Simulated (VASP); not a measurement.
Wanted: the native input for a VASP 6.6.1 run.

| Item | Value |
| --- | --- |
| Task | single point |
| Functional | PBEsol |
| Potentials or basis | VASP PAW PBE potentials, release 64 (Ra_sv, Si) |
| Cutoff | 500 eV |
| k mesh | 8 × 8 × 8 |
| Occupations | gaussian, width 0.05 eV |
| Spin | no spin polarisation |
| Dipole correction | no |
| Further INCAR settings | ALGO = Normal; EDIFF = 1e-06; NBANDS = 14 |

The structure of RaSi lies in POSCAR:

```
RaSi
1.0
    3.9825793015      0.0000000000      0.0000000000
    0.0000000000      3.9825793015      0.0000000000
    0.0000000000      0.0000000000      3.9825793015
Ra Si
1 1
Direct
    0.0000000000      0.0000000000      0.0000000000
    0.5000000000      0.5000000000      0.5000000000
```

One way to write it, as run:

INCAR

```
SYSTEM = RaSi
ALGO = Normal
EDIFF = 1E-6
ENCUT = 500
GGA = PS
GGA_COMPAT = .FALSE.
ISIF = 2
ISMEAR = 0
LASPH = .TRUE.
LCHARG = .FALSE.
LREAL = .FALSE.
LWAVE = .FALSE.
NBANDS = 14
NELM = 120
PREC = Accurate
SIGMA = 0.05
```

KPOINTS

```
k-points
0
G
  8 8 8
  0 0 0
```

Potentials or basis: VASP PAW PBE potentials, release 64 (Ra_sv, Si).

Run with:

```bash
$ cat potpaw_PBE.64/Ra_sv/POTCAR potpaw_PBE.64/Si/POTCAR > POTCAR
$ mpirun -np 1 vasp_std > vasp.out
```

It gave:

```json
{
 "Pressure": "1.4 GPa",
 "Band gap on the k mesh": "zero (bands 7 and 8 overlap by 3.35 eV)"
}
```

Caveat: the PAW data sets were made with another functional, which shifts forces and pressure a little; spin-orbit coupling is left out, which moves the levels of the heavy elements.

Wall time 22 s on 1 thread of Intel(R) Xeon(R) Platinum 8259CL CPU @ 2.50GHz (Skylake/Cascade Lake), with other jobs on the host, peak memory 0.2 GiB.
